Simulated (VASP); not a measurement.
# FeMo (Fm-3m) in VASP: notebook

FeMo is run at these levels: PBE; tasks: single point, relaxation of cell and atoms.

All numbers are computed with VASP 6.6.1; they aren't measurements. Logs are shortened: lines on timing, memory, paths and dates and some standing lists are left out, and cuts for length are marked.

## Step 1: The cell of the first run

Symmetry: Fm-3m, No. 225, cubic system. The conventional cell has a = 4.840 Å, b = 4.840 Å, c = 4.840 Å, α = 90.00°, β = 90.00°, γ = 90.00°. Fe (site symmetry m-3m) has 6 Mo at 2.42 Å within 3.2 Å. Within 3.2 Å of Mo (site symmetry m-3m) lie 6 Fe at 2.42 Å.

## Step 2: Single point, PBE

Input file INCAR:

```
ALGO     = Normal         # electronic algorithm
EDIFF    = 1E-6           # SCF threshold, eV
ENCUT    = 520            # plane-wave cutoff, eV
GGA      = PE             # functional
ISIF     = 2              # what is computed and relaxed
ISMEAR   = 0              # smearing method
LASPH    = True           # aspherical terms in the spheres
LCHARG   = True           # write CHGCAR
LELF     = True           # ELF
LREAL    = False          # projectors in reciprocal space
LVHAR    = True         
LWAVE    = False          # write WAVECAR
NBANDS   = 18             # bands
NELM     = 80             # most SCF steps
PREC     = Accurate       # precision mode
SIGMA    = 0.1            # smearing width, eV
```

Input file KPOINTS:

```
k-points
0
Gamma
  6 6 6
```

Input file POSCAR:

```
FeMo
1.0
    0.0000000000      2.4201214058      2.4201214058
    2.4201214058      0.0000000000      2.4201214058
    2.4201214058      2.4201214058      0.0000000000
Fe Mo
1 1
Direct
    0.0000000000      0.0000000000      0.0000000000
    0.5000000000      0.5000000000      0.5000000000
```

Potentials or basis: VASP PAW PBE potentials, release 64 (Fe, Mo_sv).

Started as:

```console
$ cat potpaw_PBE.64/Fe/POTCAR potpaw_PBE.64/Mo_sv/POTCAR > POTCAR
$ mpirun -np 1 vasp_std > vasp.out
```

OUTCAR:

```text
EDIFF = 1E-6
   ENCUT = 520
   GGA = PE
   ISIF = 2
   ISMEAR = 0
   LASPH = True
   LREAL = False
   NELM = 80
   PREC = Accurate

 ion  position               nearest neighbor table
   1  0.000  0.000  0.000-   2 2.42   2 2.42   2 2.42   2 2.42   2 2.42   2 2.42
   2  0.500  0.500  0.500-   1 2.42   1 2.42   1 2.42   1 2.42   1 2.42   1 2.42

  LATTYP: Found a face centered cubic cell.
 ALAT       =     4.8402428116

  Lattice vectors:

 A1 = (   0.0000000000,   2.4201214058,   2.4201214058)
 A2 = (   2.4201214058,   0.0000000000,   2.4201214058)
 A3 = (   2.4201214058,   2.4201214058,   0.0000000000)

Analysis of symmetry for initial positions (statically):
=====================================================================
 Subroutine PRICEL returns:
 Original cell was already a primitive cell.

 Routine SETGRP: Setting up the symmetry group for a
 face centered cubic supercell.

 Subroutine GETGRP returns: Found 48 space group operations
 (whereof 48 operations were pure point group operations)
 out of a pool of 48 trial point group operations.

The static configuration has the point symmetry O_h .

Analysis of symmetry for dynamics (positions and initial velocities):
=====================================================================
 Subroutine PRICEL returns:
 Original cell was already a primitive cell.

 Routine SETGRP: Setting up the symmetry group for a
 face centered cubic supercell.

 Subroutine GETGRP returns: Found 48 space group operations
 (whereof 48 operations were pure point group operations)
 out of a pool of 48 trial point group operations.

The dynamic configuration has the point symmetry O_h .

 Subroutine INISYM returns: Found 48 space group operations
 (whereof 48 operations are pure point group operations),
 and found     1 'primitive' translations

----------------------------------------------------------------------------------------

                                     Primitive cell

  volume of cell :      28.3492

  direct lattice vectors                    reciprocal lattice vectors
     0.000000000  2.420121406  2.420121406    -0.206601206  0.206601206  0.206601206
     2.420121406  0.000000000  2.420121406     0.206601206 -0.206601206  0.206601206
     2.420121406  2.420121406  0.000000000     0.206601206  0.206601206 -0.206601206

  length of vectors
     3.422568515  3.422568515  3.422568515     0.357843785  0.357843785  0.357843785

  position of ions in fractional coordinates (direct lattice)
     0.000000000  0.000000000  0.000000000
     0.500000000  0.500000000  0.500000000

  ion indices of the primitive-cell ions
   primitive index   ion index
                 1           1
                 2           2

----------------------------------------------------------------------------------------

 KPOINTS: k-points

Automatic generation of k-mesh.
 Grid dimensions read from file:
 generate k-points for:    6    6    6

 Generating k-lattice:

  Cartesian coordinates                     Fractional coordinates (reciprocal lattice)
    -0.034433534  0.034433534  0.034433534     0.166666667  0.000000000  0.000000000
     0.034433534 -0.034433534  0.034433534     0.000000000  0.166666667  0.000000000
     0.034433534  0.034433534 -0.034433534     0.000000000  0.000000000  0.166666667

  Length of vectors
     0.059640631  0.059640631  0.059640631

  Shift w.r.t. Gamma in fractional coordinates (k-lattice)
     0.000000000  0.000000000  0.000000000

 Subroutine IBZKPT returns following result:
 ===========================================

 Found     16 irreducible k-points:

 Following reciprocal coordinates:
            Coordinates               Weight
  0.000000  0.000000  0.000000      1.000000
  0.166667  0.000000  0.000000      8.000000
  0.333333  0.000000  0.000000      8.000000
  0.500000  0.000000  0.000000      4.000000
  0.166667  0.166667  0.000000      6.000000
  0.333333  0.166667  0.000000     24.000000
[... 8 lines left out ...]
 -0.333333  0.333333  0.166667     24.000000
 -0.333333  0.500000  0.166667     12.000000
   k-points           NKPTS =     16   k-points in BZ     NKDIM =     16   number of bands    NBANDS=     18
   number of dos      NEDOS =    301   number of ions     NIONS =      2
   total plane-waves  NPLWV =  21952
   dimension x,y,z NGX =    28 NGY =   28 NGZ =   28
   dimension x,y,z NGXF=    56 NGYF=   56 NGZF=   56
   ions per type =               1   1
   NGX,Y,Z   is equivalent  to a cutoff of  13.60, 13.60, 13.60 a.u.
   NGXF,Y,Z  is equivalent  to a cutoff of  27.20, 27.20, 27.20 a.u.
 SYSTEM =  unknown system
   PREC   = accura    normal or accurate (medium, high low for compatibility)
   ISTART =      0    job   : 0-new  1-cont  2-samecut
   ICHARG =      2    charge: 1-file 2-atom 10-const
   ISPIN  =      1    spin polarized calculation?
   LNONCOLLINEAR =      F non collinear calculations
   LSORBIT =      F    spin-orbit coupling
   LASPH  =      T    aspherical Exc in radial PAW
   ENCUT  =  520.0 eV  38.22 Ry    6.18 a.u.   6.36  6.36  6.36*2*pi/ulx,y,z
   NELM   =     80;   NELMIN=  2; NELMDL= -5     # of ELM steps
   EDIFF  = 0.1E-05   stopping-criterion for ELM
   LREAL  =      F    real-space projection
   EDIFFG = 0.1E-04   stopping-criterion for IOM
   NSW    =      0    number of steps for IOM
   IBRION =     -1    ionic relax: 0-MD 1-quasi-New 2-CG
   NFREE  =      0    steps in history (QN), initial steepest desc. (CG)
   ISIF   =      2    stress and relaxation
   ISYM   =      2    0-nonsym 1-usesym 2-fastsym
   POTIM  = 0.5000    time-step for ionic-motion
   TEBEG  =    0.0;   TEEND  =   0.0 temperature during run
   PSTRESS=    0.0 pullay stress
   NELECT =      22.0000    total number of electrons
   NUPDOWN=      -1.0000    fix difference up-down
   EMIN   =  10.00;   EMAX   =-10.00  energy-range for DOS
   EFERMI =   0.00;   METHOD = LEGACY
   ISMEAR =     0;   SIGMA  =   0.10  broadening in eV -4-tet -1-fermi 0-gaus
   EFERMI_NEDOS =   21; number of points for ismear=-14 and -15
   IALGO  =     38    algorithm
   IMIX   =      4    mixing-type and parameters
     AMIX     =   0.40;   BMIX     =  1.00
     AMIX_MAG =   1.60;   BMIX_MAG =  1.00
  volume/ion in A,a.u.               =      14.17        95.66
  Fermi-wavevector in a.u.,A,eV,Ry     =   1.504418  2.842938 30.793713  2.263274
  Thomas-Fermi vector in A             =   2.615400
   LORBIT       =      0    0 simple, 1 ext, 2 COOP (PROOUT), +10 PAW based schemes
   GGA     = PE    functional components
   LHFCALC =     F    Hartree Fock is set to
   AEXX    =    0.0000 exact exchange contribution
   IVDW    =     0    specifies the selected vdW correction
   LEPSILON=     F    determine dielectric tensor
   LRPA    =     F    only Hartree local field effects (RPA)
 non-spin polarized calculation
 Gauss-broadening in eV      SIGMA  =   0.10
  energy-cutoff  :      520.00
  volume of cell :       28.35
 maximum number of plane-waves:       778
 NGX is ok and might be reduce to    28
   NGX = 13   NGY = 13   NGZ = 13

 number of electron      22.0000004 magnetization

 Free energy of the ion-electron system (eV)
  ---------------------------------------------------
  ext. energy  EPLUGINS =         0.00000000
  ---------------------------------------------------
  free energy    TOTEN  =       -17.66372230 eV

  energy without entropy =      -17.65817316  energy(sigma->0) =      -17.66094773

 E-fermi :   9.2442     XC(G=0): -12.9061

 val. band max:        9.0117058996   @ k =   0.3333   0.1667   0.0000
 cond. band min:       9.2835939835   @ k =  -0.3333   0.3333   0.1667
 fundamental gap:      0.2718880839
 Fermi energy:         9.2441855793

 k-point     1 :       0.0000    0.0000    0.0000
  band No.  band energies     occupation
      1     -52.0447      2.00000
      2     -26.0441      2.00000
      3     -26.0441      2.00000
      4     -26.0441      2.00000
      5       1.7492      2.00000
      6       5.1990      2.00000
[... 10 lines left out ...]
     17      20.9111      0.00000
     18      20.9111      0.00000

 k-point     2 :       0.1667    0.0000    0.0000
  band No.  band energies     occupation
      1     -52.0389      2.00000
      2     -26.0998      2.00000
      3     -26.0572      2.00000
      4     -26.0572      2.00000
      5       2.4175      2.00000
      6       5.4641      2.00000
[... 10 lines left out ...]
     17      19.8559      0.00000
     18      22.1412      0.00000

 k-point     3 :       0.3333    0.0000    0.0000
  band No.  band energies     occupation
      1     -52.0273      2.00000
      2     -26.2095      2.00000
      3     -26.0833      2.00000
      4     -26.0833      2.00000
      5       3.9980      2.00000
      6       5.6191      2.00000
[... 10 lines left out ...]
     17      21.1345      0.00000
     18      23.5535      0.00000

 k-point     4 :       0.5000    0.0000    0.0000
  band No.  band energies     occupation
      1     -52.0214      2.00000
      2     -26.2635      2.00000
      3     -26.0963      2.00000
      4     -26.0963      2.00000
      5       4.8075      2.00000
      6       6.0463      2.00000
[... 10 lines left out ...]
     17      21.2397      0.00000
     18      22.8903      0.00000

 k-point     5 :       0.1667    0.1667    0.0000
  band No.  band energies     occupation
      1     -52.0374      2.00000
      2     -26.1089      2.00000
      3     -26.0632      2.00000
      4     -26.0632      2.00000
      5       2.5941      2.00000
      6       5.0307      2.00000
[... 10 lines left out ...]
     17      20.1681      0.00000
     18      20.1681      0.00000

 k-point     6 :       0.3333    0.1667    0.0000
  band No.  band energies     occupation
      1     -52.0285      2.00000
      2     -26.1820      2.00000
      3     -26.0906      2.00000
      4     -26.0855      2.00000
      5       3.8132      2.00000
      6       4.9174      2.00000
[... 10 lines left out ...]
     17      19.9734      0.00000
     18      21.2412      0.00000

 k-point     7 :       0.5000    0.1667    0.0000
  band No.  band energies     occupation
      1     -52.0211      2.00000
      2     -26.2383      2.00000
      3     -26.1192      2.00000
      4     -26.1018      2.00000
      5       4.9304      2.00000
      6       5.6581      2.00000
[... 10 lines left out ...]
     17      20.1817      0.00000
     18      20.5857      0.00000

 k-point     8 :      -0.3333    0.1667    0.0000
  band No.  band energies     occupation
      1     -52.0227      2.00000
      2     -26.2250      2.00000
      3     -26.1177      2.00000
      4     -26.0959      2.00000
      5       4.7445      2.00000
      6       5.6286      2.00000
[... 10 lines left out ...]
     17      19.3711      0.00000
     18      22.2510      0.00000
[... 61 lines left out ...]
     17      17.2156      0.00000
     18      17.8413      0.00000

 k-point    12 :      -0.3333    0.3333    0.0000
  band No.  band energies     occupation
      1     -52.0193      2.00000
      2     -26.1946      2.00000
      3     -26.1780      2.00000
      4     -26.1107      2.00000
      5       4.9822      2.00000
      6       5.8037      2.00000
[... 10 lines left out ...]
     17      17.0798      0.00000
     18      19.2981      0.00000

 k-point    13 :       0.5000    0.5000    0.0000
  band No.  band energies     occupation
      1     -52.0202      2.00000
      2     -26.2304      2.00000
      3     -26.1183      2.00000
      4     -26.1183      2.00000
      5       3.8855      2.00000
      6       4.8511      2.00000
[... 10 lines left out ...]
     17      14.9166      0.00000
     18      17.0548      0.00000

 k-point    14 :       0.5000    0.3333    0.1667
  band No.  band energies     occupation
      1     -52.0224      2.00000
      2     -26.2079      2.00000
      3     -26.1266      2.00000
      4     -26.1070      2.00000
      5       4.8548      2.00000
      6       4.8818      2.00000
[... 10 lines left out ...]
     17      17.0859      0.00000
     18      19.7337      0.00000

 k-point    15 :      -0.3333    0.3333    0.1667
  band No.  band energies     occupation
      1     -52.0193      2.00000
      2     -26.2079      2.00000
      3     -26.1556      2.00000
      4     -26.1197      2.00000
      5       5.3165      2.00000
      6       5.5393      2.00000
[... 10 lines left out ...]
     17      17.5778      0.00000
     18      18.6701      0.00000

 k-point    16 :      -0.3333    0.5000    0.1667
  band No.  band energies     occupation
      1     -52.0190      2.00000
      2     -26.2030      2.00000
      3     -26.1470      2.00000
      4     -26.1357      2.00000
      5       4.5976      2.00000
      6       5.3616      2.00000
[... 10 lines left out ...]
     17      15.9132      0.00000
     18      17.5281      0.00000

------------------------ aborting loop because EDIFF is reached ----------------------------------------

  FORCE on cell =-STRESS in cart. coord.  units (eV):
  Direction    XX          YY          ZZ          XY          YZ          ZX
  --------------------------------------------------------------------------------------
  -------------------------------------------------------------------------------------
  Total        0.0442972      0.0442972      0.0442972     -0.0000000     -0.0000000      0.0000000
  in kB        2.5034877      2.5034877      2.5034877     -0.0000000     -0.0000000      0.0000000
  external PRESSURE =       2.5034877 kB  Pullay stress =       0.0000000 kB

 VOLUME and BASIS-vectors are now :
 -----------------------------------------------------------------------------
  energy-cutoff  :      520.00
  volume of cell :       28.35
      direct lattice vectors                 reciprocal lattice vectors
     0.000000000  2.420121406  2.420121406    -0.206601206  0.206601206  0.206601206
     2.420121406  0.000000000  2.420121406     0.206601206 -0.206601206  0.206601206
     2.420121406  2.420121406  0.000000000     0.206601206  0.206601206 -0.206601206

 POSITION                                       TOTAL-FORCE (eV/Angst)
 -----------------------------------------------------------------------------------
      0.00000      0.00000      0.00000         0.000000     -0.000000      0.000000
      2.42012      2.42012      2.42012         0.000000      0.000000     -0.000000
 -----------------------------------------------------------------------------------
    total drift:                                0.000000      0.000000      0.000000

  FREE ENERGIE OF THE ION-ELECTRON SYSTEM (eV)
  ---------------------------------------------------
  free  energy   TOTEN  =       -17.6637223037 eV

  energy  without entropy=      -17.6581731649  energy(sigma->0) =      -17.66094773
```

It took 21 s on 1 thread of Intel Xeon 8259CL, shared host; peak memory 0.16 GiB.

What came out:

```
Free energy            : -17.6637 eV
Pressure               : 0.3 GPa
Band gap on the k mesh : zero (bands 11 and 12 overlap by 2.88 eV)
```

Levels at points of the mesh, in eV from the Fermi level:
```
           k point  band 8  band 9  band 10  band 11  band 12  band 13  band 14  band 15
(0.00, 0.00, 0.00)   -3.75   -3.75    -3.75     2.03     2.03     2.03     3.82     3.82
(0.50, 0.00, 0.00)   -1.82   -1.48    -1.48    -0.84    -0.84     0.65     0.78     0.78
(0.50, 0.50, 0.00)   -2.26   -0.66    -0.66    -0.46     1.31     1.31     1.99     3.91
```

Caveat: the k points lie up to 0.37 Å⁻¹ apart, too coarse for converged energies and pressures of a metal; the run has no spin polarisation. Spin polarisation is off, so any magnetic state and its effect on volume and gap are missing.

## Step 3: Relaxation of cell and atoms, PBE

This run uses another cell than the first one, of 13.01 Å³/atom.

Input file INCAR:

```
PREC = Accurate ; ENCUT = 600
EDIFF = 1E-6 ; ISMEAR = 0
SIGMA = 0.1 ; LREAL = F
LASPH = T ; NELM = 100
ALGO = Normal ; ISIF = 3
LWAVE = F ; LCHARG = F
GGA = PE ; IBRION = 2
NSW = 90 ; EDIFFG = -0.04
```

Input file KPOINTS:

```
Automatic mesh
0
Gamma
  6 6 6
```

Input file POSCAR:

```
FeMo
1.0
    0.0000000000      2.3516386945      2.3516386945
    2.3516386945      0.0000000000      2.3516386945
    2.3516386945      2.3516386945      0.0000000000
Fe Mo
1 1
Direct
    0.0000000000      0.0000000000      0.0000000000
    0.5000000000      0.5000000000      0.5000000000
```

Potentials or basis: VASP PAW PBE potentials, release 64 (Fe, Mo_sv).

Started as:

```console
$ cat potpaw_PBE.64/Fe/POTCAR potpaw_PBE.64/Mo_sv/POTCAR > POTCAR
$ mpirun -np 1 vasp_std > vasp.out
```

It took 65 s on 1 thread of Intel Xeon 8259CL, shared host; peak memory 0.17 GiB.

The run converged. Its results:

| Quantity | Value |
| --- | --- |
| Free energy | -17.6615 eV |
| Relaxed volume | 14.19 Å³/atom |
| Relaxed cell | a = 3.424 Å, b = 3.424 Å, c = 3.424 Å, α = 60.00°, β = 60.00°, γ = 60.00° |
| Space group after relaxing (to 0.1 Å) | Fm-3m (No. 225) |
| Energy gained by relaxing | 78.7 meV/atom |
| Ionic steps | 4 |
| Pressure after relaxing | -0.1 GPa |
| Band gap on the k mesh | zero (bands 11 and 12 overlap by 2.87 eV) |

Step by step:
```
step  energy change (eV)  largest force (eV/Å)  pressure (GPa)  volume (Å³)
   1              0.0000                0.0000           23.10        26.01
   2              0.3452                0.0000          -25.50        33.72
   3             -0.1569                0.0000           -1.01        28.50
   4             -0.1573                0.0000           -0.08        28.39
```

Final structure:
```
CELL_PARAMETERS angstrom
0.00000 2.42118 2.42118
2.42118 0.00000 2.42118
2.42118 2.42118 0.00000
ATOMIC_POSITIONS crystal
Fe 0.00000 0.00000 0.00000
Mo 0.50000 0.50000 0.50000
```

Levels at points of the mesh, in eV from the Fermi level:
```
           k point  band 9  band 10  band 11  band 12  band 13  band 14
(0.00, 0.00, 0.00)   -3.74    -3.74     2.03     2.03     2.03     3.82
(0.50, 0.00, 0.00)   -1.48    -1.48    -0.84    -0.84     0.64     0.77
(0.50, 0.50, 0.00)   -0.65    -0.65    -0.46     1.31     1.31     1.98
```

Caveat: the k points lie up to 0.37 Å⁻¹ apart in the final cell, too coarse for converged energies and pressures of a metal; the run has no spin polarisation. Spin polarisation is off, so any magnetic state and its effect on volume and gap are missing.

## Step 4: Single point, PBE, collinear spin, ferromagnetic start

This run uses another cell than the first one, of 13.01 Å³/atom.

Input file INCAR:

```
PREC = Accurate ; ENCUT = 520
EDIFF = 1E-6 ; ISMEAR = 0
SIGMA = 0.1 ; LREAL = F
LASPH = T ; NELM = 150
ALGO = Normal ; ISIF = 2
LWAVE = F ; LCHARG = F
ISPIN = 2 ; MAGMOM = 4 0
LORBIT = 11 ; LMAXMIX = 4
GGA = PE ; NBANDS = 22
```

Input file KPOINTS:

```
regular mesh
0
Gamma
  6 6 6
```

POSCAR is that of step 3.

Started as:

```console
$ cat potpaw_PBE.64/Fe/POTCAR potpaw_PBE.64/Mo_sv/POTCAR > POTCAR
$ mpirun -np 1 vasp_std > vasp.out
```

Run time: 50 s. Hardware: 1 thread of Intel Xeon 8259CL, shared host; peak memory 0.18 GiB.

Results (log left out):

```
Free energy                                           : -17.5045 eV
Pressure                                              : 23.2 GPa
Band gap on the k mesh                                : zero (filled and empty bands overlap)
Net moment                                            : 0.00 μB per cell
Valence electrons inside the program's atomic spheres : Fe 7.82; Mo 12.66
```

Levels at points of the mesh, in eV from the Fermi level:
Spin up:
```tsv
k point	band 8	band 9	band 10	band 11	band 12	band 13	band 14	band 15
(0.00, 0.00, 0.00)	-4.25	-4.25	-4.25	2.30	2.30	2.30	4.33	4.33
(0.50, 0.00, 0.00)	-2.01	-1.64	-1.64	-0.96	-0.96	0.85	0.88	0.88
(0.50, 0.50, 0.00)	-2.44	-0.76	-0.76	-0.44	1.48	1.48	2.25	4.44
```
Spin down:
```csv
k point,band 9,band 10,band 11,band 12,band 13,band 14
"(0.00, 0.00, 0.00)",-4.25,-4.25,2.30,2.30,2.30,4.33
"(0.50, 0.00, 0.00)",-1.64,-1.64,-0.96,-0.96,0.85,0.88
"(0.50, 0.50, 0.00)",-0.76,-0.76,-0.44,1.48,1.48,2.25
```

Caveat: the k points lie up to 0.39 Å⁻¹ apart, too coarse for converged energies and pressures of a metal.
